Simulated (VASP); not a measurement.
Input of a VASP 6.6.1 run:

Contents of POSCAR:

```
HfO2
1.0
    3.0959384661      0.0000000000      0.0000000000
   -1.5479692331      2.7884078146      0.0000000000
    0.0000000000      0.0000000000     29.6840926408
Hf O
1 2
Direct
    0.3331928555      0.6663857109      0.3031926934
    0.6667369056      0.3334738112      0.3417605403
    0.6667369056      0.3334738112      0.2646248466
```

Contents of INCAR.step1:

```
ALGO = Normal
DIPOL = 0.5 0.5 0.303
EDIFF = 1E-4
ENCUT = 520
GGA = PE
IDIPOL = 3
ISMEAR = 0
LASPH = T
LCHARG = F
LDIPOL = T
LREAL = F
LWAVE = T
NBANDS = 18
NELM = 60
PREC = Accurate
SIGMA = 0.01
```

The input INCAR.step2:

```
ALGO = Normal
DIPOL = 0.5 0.5 0.303
EDIFF = 1E-6
ENCUT = 520
IDIPOL = 3
ISIF = 2
ISMEAR = 0
ISTART = 1
LASPH = T
LCHARG = F
LDIPOL = T
LMIXTAU = T
LREAL = F
LWAVE = F
METAGGA = R2SCAN
NBANDS = 18
NELM = 60
PREC = Accurate
SIGMA = 0.01
```

KPOINTS

```
k-points
0
Gamma
  12 12 1
```

Potentials or basis: VASP PAW PBE potentials, release 64 (Hf_pv, O).

Command:

```console
$ cat potpaw_PBE.64/Hf_pv/POTCAR potpaw_PBE.64/O/POTCAR > POTCAR
$ cp INCAR.step1 INCAR
$ mpirun -np 1 vasp_std > vasp.out
$ cp INCAR.step2 INCAR
$ mpirun -np 1 vasp_std > vasp.out
```

Problem. Estimate the largest force.

Solution. 0.162 eV/Å.

Problem. Predict the band gap on the k mesh.

Solution. 2.29 eV (least direct gap 2.37 eV).

Forces on the atoms (eV/Å):
```
Hf   0.000 -0.021  0.000
O    0.000  0.010 -0.162
O    0.000  0.010  0.162
```

Caveat: the cell differs from its parent crystal (uniaxial y strain +4.0%); the PAW data sets were made with another functional, which shifts forces and pressure a little; spin-orbit coupling is left out, which moves the levels of the heavy elements.

Time and hardware: the r2SCAN single point behind this (3 atoms in its input) took 17 min of wall time on one MPI rank of AMD EPYC 7R13 (Zen 3). The host was shared with other jobs.
